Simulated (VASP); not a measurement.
A run of VASP 6.6.1:

Contents of INCAR:

```
SYSTEM = Ca3Zn6As6CO
ALGO = Normal
EDIFF = 1E-6
ENCUT = 520
GGA = CA
GGA_COMPAT = .False.
ISIF = 2
ISMEAR = -1
LASPH = .True.
LCHARG = .False.
LREAL = Auto
LWAVE = .False.
NBANDS = 115
NELM = 120
NELMDL = -8
PREC = Accurate
SIGMA = 0.1
```

Contents of KPOINTS:

```
k-points
0
Gamma
  2 2 1
  0 0 0
```

POSCAR

```
Ca3Zn6As6CO
1.0
    7.1855040000      0.0000000000      0.0000000000
    0.0000000000      7.0073420000      0.0000000000
    0.0000000000      0.0000000000     17.1485520000
Ca Zn As C O
3 6 6 1 1
Direct
    0.0000000000      0.0000000000      0.0583139614
    0.5041678357      0.0041385164      0.1727551108
    1.0019060598     -0.0079916179      0.2932200923
    0.3333377867      0.3695267050      0.0583139614
    0.6666616566      0.6304673013      0.0583139614
    0.8217934330      0.3756631259      0.1775601812
    0.1945166268      0.6511313420      0.1837123041
    0.3555770062      0.4032770200      0.2782917182
    0.6722005861      0.6056219320      0.2757142411
    0.3333377867      0.7395100739      0.0583139614
    0.6666616566      0.2604839324      0.0583139614
    0.8578103916      0.7541804011      0.1783474197
    0.1507618672      0.2745263468      0.1659032203
    0.3585969752      0.7297346126      0.3117406064
    0.6683734363      0.2648793223      0.3141373103
    0.7479920685      0.7780125474      0.3829244592
    0.7456540279      0.7267948389      0.4455944735
```

Potentials or basis: VASP PAW LDA potentials, release 64 (Ca_sv, Zn, As_d, C, O).

The run is started by

```console
$ cat potpaw_LDA.64/Ca_sv/POTCAR potpaw_LDA.64/Zn/POTCAR potpaw_LDA.64/As_d/POTCAR potpaw_LDA.64/C/POTCAR potpaw_LDA.64/O/POTCAR > POTCAR
$ mpirun -np 1 vasp_std > vasp.out
```

Hardware: 1 thread of AMD EPYC 7R43 64-Core Processor (Zen 3) (shared host).

Q: Estimate the wall time of this run.

A: Run time: 23 min on 1 thread of AMD EPYC 7R43 64-Core Processor (Zen 3) (shared host), peak memory 0.74 GiB. Counts: scf iterations 29, k points 4.
